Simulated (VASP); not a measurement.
Runs of VASP 6.6.1 on Sc. The structure is that of space group P6_3/mmc (No. 194), or close to it. The cells are those of the table. 

| task | cell | k mesh | cutoff (eV) | gap on the mesh (eV) | pressure (GPa) | relaxed volume (Å³/atom) |
| --- | --- | --- | --- | --- | --- | --- |
| relaxation of cell and atoms | relaxed from a = 3.327, b = 3.327, c = 5.125 Å, angles 90.0, 90.0, 120.0°, 2 atoms | 21 × 21 × 12 | 600 | none | 0.0 | (a) |
| single point | a = 3.319, b = 3.319, c = 5.162 Å, angles 90.0, 90.0, 120.0°, 2 atoms | 21 × 21 × 12 | 520 | none | 0.1 | - |
| single point | a = 3.327, b = 3.327, c = 5.125 Å, angles 90.0, 90.0, 120.0°, 2 atoms | 6 × 6 × 4 | 520 | none | 0.0 | - |
| relaxation of cell and atoms | relaxed from a = 3.313, b = 3.313, c = 5.183 Å, angles 90.0, 90.0, 120.0°, 2 atoms | 6 × 6 × 4 | 600 | none | 0.0 | 24.58 |

Alike in all rows: level PBE; potentials or basis VASP PAW PBE potentials, release 64 (Sc_sv); no spin polarisation; smearing gaussian 0.1 eV.

Fill in the values left out.

(a) 24.67.

Caveats: some runs use coarse meshes.

A gap of «none» marks levels without a gap at the run's occupations.

Wall-clock times with 2 atoms in the input: PBE single point (2 runs), 19 s to 5.2 min each; PBE cell relaxation (2 runs), 32 s to 12 min each. They ran on one MPI rank of AMD EPYC 7R13 (Zen 3). Launch command: `mpirun -np 1 vasp_std > vasp.out`. This isn't a like-for-like benchmark. The hosts were shared with other jobs, which can slow a run.
